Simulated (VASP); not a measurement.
Write the native input for VASP 6.6.1 that does the following.

- Task: single point
- Functional: PBE0
- Potentials or basis: VASP PAW PBE potentials, release 64 (Ag)
- Cutoff: 520 eV
- k mesh: 6 × 6 × 6
- Occupations: fermi-dirac, width 0.05 eV
- Spin: no spin polarisation
- Dipole correction: no
- Grid for exact exchange (PRECFOCK): Normal
- Further INCAR settings: ALGO = Normal; EDIFF = 1e-06; NBANDS = 12
- Share of exact exchange: 0.25

Ag:

```
CELL_PARAMETERS angstrom
-1.64748 1.64748 1.64748
1.64748 -1.64748 1.64748
1.64748 1.64748 -1.64748
ATOMIC_POSITIONS crystal
Ag 0.00000 0.00000 0.00000
```

This isn't the form of Ag at room conditions, which is fcc.

One way to write it, as run:

POSCAR

```
Ag
1.0
   -1.6474843989      1.6474843989      1.6474843989
    1.6474843989     -1.6474843989      1.6474843989
    1.6474843989      1.6474843989     -1.6474843989
Ag
1
Direct
    0.0000000000      0.0000000000      0.0000000000
```

INCAR.step1

```
SYSTEM = Ag
PREC = Accurate
ENCUT = 520
EDIFF = 1E-5
ISMEAR = -1
SIGMA = 0.05
LREAL = .False.
LASPH = .True.
NELM = 100
ALGO = Normal
ISIF = 2
LWAVE = .True.
LCHARG = .False.
NBANDS = 12
GGA = PE
```

INCAR.step2

```
SYSTEM = Ag
PREC = Accurate
ENCUT = 520
EDIFF = 1E-6
ISMEAR = -1
SIGMA = 0.05
LREAL = .False.
LASPH = .True.
NELM = 100
ALGO = Normal
ISIF = 2
LWAVE = .False.
LCHARG = .False.
GGA = PE
LHFCALC = .True.
AEXX = 0.25
PRECFOCK = Normal
NBANDS = 12
ISTART = 1
```

KPOINTS

```
regular mesh
0
Gamma
  6 6 6
  0 0 0
```

Potentials or basis: VASP PAW PBE potentials, release 64 (Ag).

Launch:

```console
$ cat potpaw_PBE.64/Ag/POTCAR > POTCAR
$ cp INCAR.step1 INCAR
$ mpirun -np 1 vasp_std > vasp.out
$ cp INCAR.step2 INCAR
$ mpirun -np 1 vasp_std > vasp.out
```

Results of the run:

```
Pressure               : -0.2 GPa
Band gap on the k mesh : zero (an odd number of electrons rules out a gap without spin polarisation)
```

Caveat: the k points lie up to 0.45 Å⁻¹ apart, too coarse for converged energies and pressures of a metal; the PAW data sets were made with another functional, which shifts forces and pressure a little.

Wall time 3.8 min on 1 thread of Intel(R) Xeon(R) Platinum 8488C (Sapphire Rapids), on a shared host, peak memory 0.15 GiB.
